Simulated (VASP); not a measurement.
# Sc (I4/mmm) in VASP: single point with PBE

Aim: the single point of Sc with PBE.

Everything below comes from runs of VASP 6.6.1. Logs are shortened: lines on timing, memory, paths and dates and some standing lists are left out, and cuts for length are marked.

## 1. The cell of the first run

The typed cell holds 1 atom: a = 3.184 Å, b = 3.184 Å, c = 3.184 Å, α = 109.42°, β = 109.42°, γ = 109.57°.

The cell was generated, and may not be a known phase.

## 2. Single point, PBE

Input file INCAR:

```
PREC = Accurate ; ENCUT = 520
EDIFF = 1E-7 ; ISMEAR = 0
SIGMA = 0.1 ; LREAL = False
LASPH = True ; NELM = 60
ALGO = Fast ; ISIF = 2
LWAVE = False ; LCHARG = False
GGA = PE ; NBANDS = 12
```

Input file KPOINTS:

```
Automatic mesh
0
Gamma
  22 22 22
```

Input file POSCAR:

```
Sc
1.0
   -1.8396647914      1.8396647914      1.8362447382
    1.8396647914     -1.8396647914      1.8362447382
    1.8396647914      1.8396647914     -1.8362447382
Sc
1
Direct
    0.0000000000      0.0000000000      0.0000000000
```

Potentials or basis: VASP PAW PBE potentials, release 64 (Sc_sv).

Run with:

```
> cat potpaw_PBE.64/Sc_sv/POTCAR > POTCAR
> mpirun -np 1 vasp_std > vasp.out
```

OUTCAR:

```text
PREC = Accurate
   ENCUT = 520
   EDIFF = 1E-7
   ISMEAR = 0
   LREAL = False
   LASPH = True
   NELM = 60
   ISIF = 2
   GGA = PE

 ion  position               nearest neighbor table
   1  0.000  0.000  0.000-

  LATTYP: Found a body centered tetragonal cell.
 ALAT       =     3.6793295828
 C/A-ratio  =     0.9981409368

  Lattice vectors:

 A1 = (  -1.8396647914,   1.8396647914,   1.8362447382)
 A2 = (   1.8396647914,  -1.8396647914,   1.8362447382)
 A3 = (   1.8396647914,   1.8396647914,  -1.8362447382)

Analysis of symmetry for initial positions (statically):
=====================================================================
 Subroutine PRICEL returns:
 Original cell was already a primitive cell.

 Routine SETGRP: Setting up the symmetry group for a
 body centered tetragonal supercell.

 Subroutine GETGRP returns: Found 16 space group operations
 (whereof 16 operations were pure point group operations)
 out of a pool of 16 trial point group operations.

The static configuration has the point symmetry D_4h.

Analysis of symmetry for dynamics (positions and initial velocities):
=====================================================================
 Subroutine PRICEL returns:
 Original cell was already a primitive cell.

 Routine SETGRP: Setting up the symmetry group for a
 body centered tetragonal supercell.

 Subroutine GETGRP returns: Found 16 space group operations
 (whereof 16 operations were pure point group operations)
 out of a pool of 16 trial point group operations.

The dynamic configuration has the point symmetry D_4h.

 Subroutine INISYM returns: Found 16 space group operations
 (whereof 16 operations are pure point group operations),
 and found     1 'primitive' translations

----------------------------------------------------------------------------------------

                                     Primitive cell

  volume of cell :      24.8581

  direct lattice vectors                    reciprocal lattice vectors
    -1.839664791  1.839664791  1.836244738     0.000000000  0.271788645  0.272294858
     1.839664791 -1.839664791  1.836244738     0.271788645  0.000000000  0.272294858
     1.839664791  1.839664791 -1.836244738     0.271788645  0.271788645  0.000000000

  length of vectors
     3.184419543  3.184419543  3.184419543     0.384725301  0.384725301  0.384367187

  position of ions in fractional coordinates (direct lattice)
     0.000000000  0.000000000  0.000000000

  ion indices of the primitive-cell ions
   primitive index   ion index
                 1           1

----------------------------------------------------------------------------------------

 KPOINTS: Automatic mesh

Automatic generation of k-mesh.
 Grid dimensions read from file:
 generate k-points for:   22   22   22

 Generating k-lattice:

  Cartesian coordinates                     Fractional coordinates (reciprocal lattice)
     0.000000000  0.012354029  0.012377039     0.045454545  0.000000000 -0.000000000
     0.012354029  0.000000000  0.012377039     0.000000000  0.045454545 -0.000000000
     0.012354029  0.012354029  0.000000000     0.000000000  0.000000000  0.045454545

  Length of vectors
     0.017487514  0.017487514  0.017471236

  Shift w.r.t. Gamma in fractional coordinates (k-lattice)
     0.000000000  0.000000000  0.000000000

 Subroutine IBZKPT returns following result:
 ===========================================

 Found    834 irreducible k-points:

 Following reciprocal coordinates:
            Coordinates               Weight
  0.000000  0.000000  0.000000      1.000000
  0.045455  0.000000 -0.000000      8.000000
  0.090909  0.000000 -0.000000      8.000000
  0.136364  0.000000  0.000000      8.000000
  0.181818  0.000000 -0.000000      8.000000
  0.227273  0.000000 -0.000000      8.000000
[... 16 lines left out ...]
  0.500000  0.045455  0.000000     16.000000
 -0.454545  0.045455  0.000000     16.000000
 [... further k-points ...]
   k-points           NKPTS =    834   k-points in BZ     NKDIM =    834   number of bands    NBANDS=     12
   number of dos      NEDOS =    301   number of ions     NIONS =      1
   total plane-waves  NPLWV =  13824
   dimension x,y,z NGX =    24 NGY =   24 NGZ =   24
   dimension x,y,z NGXF=    48 NGYF=   48 NGZF=   48
   ions per type =               1
   NGX,Y,Z   is equivalent  to a cutoff of  12.53, 12.53, 12.53 a.u.
   NGXF,Y,Z  is equivalent  to a cutoff of  25.06, 25.06, 25.06 a.u.
 SYSTEM =  unknown system
   PREC   = accura    normal or accurate (medium, high low for compatibility)
   ISTART =      0    job   : 0-new  1-cont  2-samecut
   ICHARG =      2    charge: 1-file 2-atom 10-const
   ISPIN  =      1    spin polarized calculation?
   LNONCOLLINEAR =      F non collinear calculations
   LSORBIT =      F    spin-orbit coupling
   LASPH  =      T    aspherical Exc in radial PAW
   ENCUT  =  520.0 eV  38.22 Ry    6.18 a.u.   5.92  5.92  5.92*2*pi/ulx,y,z
   NELM   =     60;   NELMIN=  2; NELMDL= -5     # of ELM steps
   EDIFF  = 0.1E-06   stopping-criterion for ELM
   LREAL  =      F    real-space projection
   EDIFFG = 0.1E-05   stopping-criterion for IOM
   NSW    =      0    number of steps for IOM
   IBRION =     -1    ionic relax: 0-MD 1-quasi-New 2-CG
   NFREE  =      0    steps in history (QN), initial steepest desc. (CG)
   ISIF   =      2    stress and relaxation
   ISYM   =      2    0-nonsym 1-usesym 2-fastsym
   POTIM  = 0.5000    time-step for ionic-motion
   TEBEG  =    0.0;   TEEND  =   0.0 temperature during run
   PSTRESS=    0.0 pullay stress
   NELECT =      11.0000    total number of electrons
   NUPDOWN=      -1.0000    fix difference up-down
   EMIN   =  10.00;   EMAX   =-10.00  energy-range for DOS
   EFERMI =   0.00;   METHOD = LEGACY
   ISMEAR =     0;   SIGMA  =   0.10  broadening in eV -4-tet -1-fermi 0-gaus
   EFERMI_NEDOS =   21; number of points for ismear=-14 and -15
   IALGO  =     68    algorithm
   IMIX   =      4    mixing-type and parameters
     AMIX     =   0.40;   BMIX     =  1.00
     AMIX_MAG =   1.60;   BMIX_MAG =  1.00
  volume/ion in A,a.u.               =      24.86       167.75
  Fermi-wavevector in a.u.,A,eV,Ry     =   1.247526  2.357483 21.175048  1.556322
  Thomas-Fermi vector in A             =   2.381655
   LORBIT       =      0    0 simple, 1 ext, 2 COOP (PROOUT), +10 PAW based schemes
   GGA     = PE    functional components
   LHFCALC =     F    Hartree Fock is set to
   AEXX    =    0.0000 exact exchange contribution
   IVDW    =     0    specifies the selected vdW correction
   LEPSILON=     F    determine dielectric tensor
   LRPA    =     F    only Hartree local field effects (RPA)
 non-spin polarized calculation
 RMM-DIIS sequential band-by-band and
 Gauss-broadening in eV      SIGMA  =   0.10
  energy-cutoff  :      520.00
  volume of cell :       24.86
 maximum number of plane-waves:       682
   NGX = 11   NGY = 11   NGZ = 11

 number of electron      11.0000001 magnetization

 Free energy of the ion-electron system (eV)
  ---------------------------------------------------
  ext. energy  EPLUGINS =         0.00000000
  ---------------------------------------------------
  free energy    TOTEN  =        -6.15112883 eV

  energy without entropy =       -6.13808876  energy(sigma->0) =       -6.14460879

 E-fermi :   3.7426     XC(G=0):  -9.8489

 val. band max:        3.7394609417   @ k =  -0.1364   0.4545   0.1364
 cond. band min:       3.7427027289   @ k =   0.5000   0.3182   0.0000
 fundamental gap:      0.0032417871
 Fermi energy:         3.7426222662

 k-point     1 :       0.0000    0.0000    0.0000
  band No.  band energies     occupation
      1     -45.8752      2.00000
      2     -24.2878      2.00000
      3     -24.2878      2.00000
      4     -24.2874      2.00000
      5      -1.4779      2.00000
      6       5.1722      0.00000
      7       5.1833      0.00000
      8       5.1833      0.00000
      9       6.5630      0.00000
     10       6.5756      0.00000
     11      17.7842      0.00000
     12      17.7852      0.00000

 k-point     2 :       0.0455    0.0000   -0.0000
  band No.  band energies     occupation
      1     -45.8740      2.00000
      2     -24.2956      2.00000
      3     -24.2903      2.00000
      4     -24.2876      2.00000
      5      -1.4228      2.00000
      6       5.1497      0.00000
      7       5.1739      0.00000
      8       5.2187      0.00000
      9       6.5380      0.00000
     10       6.5686      0.00000
     11      17.7417      0.00000
     12      17.7958      0.00000

 k-point     3 :       0.0909    0.0000   -0.0000
  band No.  band energies     occupation
      1     -45.8704      2.00000
      2     -24.3188      2.00000
      3     -24.2977      2.00000
      4     -24.2877      2.00000
      5      -1.2592      2.00000
      6       5.0706      0.00000
      7       5.1372      0.00000
      8       5.3384      0.00000
      9       6.4553      0.00000
     10       6.5733      0.00000
     11      17.4049      0.00000
     12      17.7345      0.00000
[... 286 lines left out ...]
 k-point    23 :       0.5000    0.0455    0.0000
  band No.  band energies     occupation
      1     -45.8142      2.00000
      2     -24.6645      2.00000
      3     -24.4125      2.00000
      4     -24.2923      2.00000
      5       1.9913      2.00000
      6       4.0231      0.00007
      7       4.1351      0.00000
      8       6.5328      0.00000
      9       6.8845      0.00000
     10       7.8674      0.00000
     11      10.6577      0.00000
     12      14.2907      0.00000

 k-point    24 :      -0.4545    0.0455    0.0000
  band No.  band energies     occupation
      1     -45.8166      2.00000
      2     -24.6501      2.00000
      3     -24.4074      2.00000
      4     -24.2922      2.00000
      5       1.8336      2.00000
      6       4.0607      0.00001
      7       4.0981      0.00000
      8       6.5297      0.00000
      9       6.8582      0.00000
     10       7.7134      0.00000
     11      11.0206      0.00000
     12      14.4376      0.00000

 [... further k-points ...]

------------------------ aborting loop because EDIFF is reached ----------------------------------------

  FORCE on cell =-STRESS in cart. coord.  units (eV):
  Direction    XX          YY          ZZ          XY          YZ          ZX
  --------------------------------------------------------------------------------------
  -------------------------------------------------------------------------------------
  Total        0.0048415      0.0048415      0.0051357      0.0000000      0.0000000      0.0000000
  in kB        0.3120517      0.3120517      0.3310119      0.0000000      0.0000000      0.0000000
  external PRESSURE =       0.3183718 kB  Pullay stress =       0.0000000 kB

 VOLUME and BASIS-vectors are now :
 -----------------------------------------------------------------------------
  energy-cutoff  :      520.00
  volume of cell :       24.86
      direct lattice vectors                 reciprocal lattice vectors
    -1.839664791  1.839664791  1.836244738     0.000000000  0.271788645  0.272294858
     1.839664791 -1.839664791  1.836244738     0.271788645  0.000000000  0.272294858
     1.839664791  1.839664791 -1.836244738     0.271788645  0.271788645  0.000000000

 POSITION                                       TOTAL-FORCE (eV/Angst)
 -----------------------------------------------------------------------------------
      0.00000      0.00000      0.00000         0.000000      0.000000      0.000000
 -----------------------------------------------------------------------------------
    total drift:                                0.000000      0.000000      0.000000

  FREE ENERGIE OF THE ION-ELECTRON SYSTEM (eV)
  ---------------------------------------------------
  free  energy   TOTEN  =        -6.1511288251 eV

  energy  without entropy=       -6.1380887566  energy(sigma->0) =       -6.14460879
```

Wall time 5.4 min (1 thread of Intel Xeon 8259CL, shared host); peak memory 0.33 GiB.

What came out:

- Free energy: -6.1511 eV
- Pressure: 0.0 GPa
- Band gap on the k mesh: zero (an odd number of electrons rules out a gap without spin polarisation)
